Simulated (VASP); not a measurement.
Cu: single point with revPBE+D3(BJ)

Crystal: Cu.

```
Cu
1.0
     1.20232   -3.92009    0.00000
     1.20232    3.92009    0.00000
     0.00000    0.00000    2.45392
Cu
2
Direct
  0.86688 0.13312 0.75000
  0.13312 0.86688 0.25000
```

* Program: VASP 6.6.1
* Task: single point
* Functional: revPBE
* Dispersion: D3(BJ)
* Potentials or basis: VASP PAW PBE potentials, release 64 (Cu)
* Cutoff: 520 eV
* k mesh: 11 × 11 × 11
* Occupations: fermi-dirac, width 0.05 eV
* Spin: no spin polarisation
* Dipole correction: no
* Further INCAR settings: ALGO = Normal; EDIFF = 1e-07; NBANDS = 18

```yaml
Pressure: 0.5 GPa
Band_gap_on_the_k_mesh: zero (bands 11 and 12 overlap by 5.58 eV)
Dispersion_energy_per_atom: -1.151 eV
```

Forces in eV/Å, atoms in the order of the input:
```
Cu   0.000 -0.003  0.000
Cu   0.000  0.003  0.000
```

Stress tensor (GPa, compression positive):
```
0.43 0.00 0.00
0.00 0.60 0.00
0.00 0.00 0.56
```

Levels at points of the mesh, in eV from the Fermi level:
```
           k point  band 7  band 8  band 9  band 10  band 11  band 12  band 13  band 14  band 15  band 16
(0.00, 0.00, 0.00)   -2.41   -2.12   -1.90    -1.76    -1.48    -0.13     5.07    14.92    18.97    19.77
```

It took 71 s on 1 thread of AMD EPYC 9R45 96-Core Processor (Zen 5) (shared host), peak memory 0.17 GiB.

Caveat: the dispersion term is far too large for a dense solid, which distorts pressure and volume; the PAW data sets were made with another functional, which shifts forces and pressure a little.
